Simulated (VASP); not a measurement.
Set up this calculation in VASP 6.6.1, as the native input.

| Quantity | Value |
| --- | --- |
| Task | single point |
| Functional | PBEsol |
| Potentials or basis | VASP PAW PBE potentials, release 64 (Ni) |
| Cutoff | 520 eV |
| k mesh | 13 × 13 × 13 |
| Occupations | fermi-dirac, width 0.05 eV |
| Spin | collinear spin, ferromagnetic start |
| Starting moments | [0.527, 0.527] μB |
| Dipole correction | no |
| Further INCAR settings | ALGO = Normal; EDIFF = 1e-06; NBANDS = 21 |

The structure of Ni lies in POSCAR:

```
Ni
1.0
    0.0000000000      2.3149002005      2.3149002005
    2.3149002005      0.0000000000      2.3149002005
    2.3149002005      2.3149002005      0.0000000000
Ni
2
Direct
    0.0000000000      0.0000000000      0.0000000000
    0.5000000000      0.5000000000      0.5000000000
```

This isn't the form of Ni at room conditions, which is fcc.

These files were run (other wordings do the same):

INCAR

```
SYSTEM = Ni
  PREC = Accurate
  ENCUT = 520
  EDIFF = 1E-6
  ISMEAR = -1
  SIGMA = 0.05
  LREAL = .False.
  LASPH = .True.
  NELM = 150
  ALGO = Normal
  ISIF = 2
  LWAVE = .False.
  LCHARG = .False.
  ISPIN = 2
  MAGMOM = 0.527 0.527
  LORBIT = 11
  LMAXMIX = 4
  GGA = PS
  NBANDS = 21
```

KPOINTS

```
regular mesh
0
Gamma
  13 13 13
  0 0 0
```

Potentials or basis: VASP PAW PBE potentials, release 64 (Ni).

Launch:

```console
$ cat potpaw_PBE.64/Ni/POTCAR > POTCAR
$ mpirun -np 1 vasp_std > vasp.out
```

It gave:

```
Pressure                                              : -5.2 GPa
Net moment                                            : 1.09 μB per cell
Site moments                                          : Ni +0.55 μB
Valence electrons inside the program's atomic spheres : Ni 9.27
```

Caveat: the cell stands under tension; the PAW data sets were made with another functional, which shifts forces and pressure a little.

It took 26 s on 1 thread of Intel(R) Xeon(R) 6975P-C (Granite Rapids), with other jobs on the host, peak memory 0.18 GiB.
